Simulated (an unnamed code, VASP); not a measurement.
## Two plane-wave programs on GaN

Contents of INCAR:

```
PREC = Accurate ; ENCUT = 520
EDIFF = 1E-6 ; ISMEAR = 0
SIGMA = 0.04 ; LREAL = False
LASPH = True ; NELM = 120
ALGO = Normal ; ISIF = 2
LWAVE = False ; LCHARG = False
LDIPOL = True ; IDIPOL = 3
DIPOL = 0.5 0.5 0.657 ; GGA = PE
IVDW = 12 ; NBANDS = 16
GGA_COMPAT = False ; NELMDL = -8
```

File KPOINTS:

```
Automatic mesh
0
Gamma
  12 12 1
```

Contents of POSCAR:

```
GaN
1.0
    3.2591236562      0.0000000000      0.0000000000
   -1.6295618281      2.8224838803      0.0000000000
    0.0000000000      0.0000000000     21.3200000000
Ga N
1 1
Direct
    0.3333333333      0.6666666667      0.6560336216
    0.6666666667      0.3333333333      0.6574326298
```

Input for the unnamed code:

```yaml
crystal:
  lattice:
    - [3.2591236562, 0.0, 0.0]
    - [-1.6295618281, 2.8224838803, 0.0]
    - [0.0, 0.0, 21.32]
  atoms:
    - { symbol: Ga, position: [0.3333333333, 0.6666666667, 0.6560336216] }
    - { symbol: "N", position: [0.6666666667, 0.3333333333, 0.6574326298] }
basis:
  ecutwfc: 420
kpoints:
  mp_grid: { grid: [12, 12, 1] }
hamiltonian:
  xc: pbe
  dispersion: d3bj
  pseudopotentials: { kind: paw, paw: { folder: soft_1 } }
scf:
  occupations: { method: gaussian, width: 0.04 }
  n_extra_bands: 6
  max_iter: 160
output:
  forces: true
  eigenvalues: true
  write_density: true
  write_potential: true
  elf: true
  volumetric_format: npy
efield:
  axis: 3
  dipole_correction: true
```

Alike in both runs: task single point; functional PBE; dispersion D3(BJ); k mesh 12 × 12 × 1; occupations gaussian, width 0.04 eV; no spin polarisation.

|  | VASP | unnamed code |
| --- | --- | --- |
| version | VASP 6.6.1 | unnamed code |
| potentials or method | VASP PAW PBE potentials, release 64 (Ga_d, N), cutoff 520 eV | scalar-relativistic, plane waves, PAW |
| valence electrons in the cell | 18 | 18 |

```csv
,VASP,unnamed code,unnamed code less VASP
gap on the k mesh at the Fermi level (eV),1.88,1.89,+0.001
least direct gap on the mesh (eV),2.29,2.28,-0.009
rms of the force components (eV/Å),0.064,0.063,-0.0007
```

Atom by atom the forces differ by 0.001 eV/Å (rms over components). The unnamed code's warnings: xc potential rough in thin density.

How long it took:

|  | unnamed code | VASP |
| --- | --- | --- |
| wall time | 2.2 s | not given |
| run on | 2 threads | 1 core |
| processor | Intel Xeon 6975P-C (Granite Rapids) | Intel Xeon 6975P-C (Granite Rapids) |
| launch command | `dft run input.yaml --threads 2 --pin off --max-ram 5120MiB --backend cpu --events-out ev --progress --plain --runs-dir out` | `mpirun -np 1 vasp_std > vasp.out` |

Each run was timed once on a host shared with other jobs, which can slow it. A run may also have computed things that aren't shown. The unnamed code was a development build.
